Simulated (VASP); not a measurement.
Runs of VASP 6.6.1 on Ti. The structure is that of space group Im-3m (No. 229), or close to it. The cells are those of the table. 

| cell | gap on the mesh (eV) | pressure (GPa) |
| --- | --- | --- |
| a = 2.871 Å, angles 110.3, 110.3, 107.9°, 1 atom | none | -5.3 |
| a = 2.857 Å, angles 108.7, 108.7, 111.1°, 1 atom | none | (a) |
| a = 2.899 Å, angles 109.9, 109.9, 108.7°, 1 atom | none | (b) |
| a = 2.886 Å, angles 108.3, 108.3, 111.9°, 1 atom | none | -6.5 |
| a = 2.872 Å, angles 107.9, 107.9, 112.7°, 1 atom | none | -5.1 |

Alike in all rows: task single point; level r2SCAN; potentials or basis VASP PAW PBE potentials, release 64 (Ti_sv); no spin polarisation; k mesh 20 × 20 × 20; cutoff (eV) 520; smearing gaussian 0.15 eV.

Question: Estimate the missing entries.

Answer: (a) -4.0; (b) -8.0.

Caveats: the cell stands under tension; the PAW data sets were made with another functional, which shifts forces and pressure a little.

A gap of «none» marks levels without a gap at the run's occupations.

Timing: 5 timed runs behind this (r2SCAN single point) needed 2.4 to 3.2 min of wall time each (median 3 min), on one MPI rank of Intel Xeon 6975P-C (Granite Rapids). Launch command: `mpirun -np 1 vasp_std > vasp.out`. The hosts were shared, so the times are rough.
